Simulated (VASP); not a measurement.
## TaSe2: single point with PBEsol+D3(BJ)

TaSe2, a slab with vacuum:

```
Se Ta
1.0
     3.34444    0.00000    0.00000
    -1.67222    2.89637    0.00000
     0.00000    0.00000   25.02000
Se Ta
2 1
Direct
  0.66667 0.33333 0.30659
  0.66667 0.33333 0.44146
  0.33333 0.66667 0.37430
```

```json
{"Program": "VASP 6.6.1", "Task": "single point", "Functional": "PBEsol", "Dispersion": "D3(BJ)", "Potentials or basis": "VASP PAW PBE potentials, release 64 (Se, Ta_pv)", "Cutoff": "400 eV", "k mesh": "12 × 12 × 1", "Occupations": "gaussian, width 0.04 eV", "Spin": "no spin polarisation"}
```

| Item | Value |
| --- | --- |
| Largest force | 0.161 eV/Å |
| Band gap on the k mesh | zero (an odd number of electrons rules out a gap without spin polarisation) |
| Dispersion energy per atom | -0.284 eV |

Forces in eV/Å, atoms in the order of the input:
```
Se   0.000  0.000  0.021
Se   0.000  0.000  0.140
Ta   0.000  0.000 -0.161
```

Levels at points of the mesh, in eV from the Fermi level:
| k point | band 9 | band 10 | band 11 | band 12 | band 13 | band 14 |
| --- | --- | --- | --- | --- | --- | --- |
| (0.00, 0.00, 0.00) | -1.73 | -0.58 | -0.58 | 0.48 | 3.56 | 3.56 |
| (0.50, 0.00, 0.00) | -2.41 | -1.69 | -0.61 | -0.41 | 3.64 | 3.83 |

It took 60 s on 1 thread of Intel Xeon 8481C, on a shared host, peak memory 0.33 GiB.

Caveat: the PAW data sets were made with another functional, which shifts forces and pressure a little; spin-orbit coupling is left out, which moves the levels of the heavy elements; an odd number of electrons without spin polarisation forces a metal; a magnetic or distorted state may lie lower.
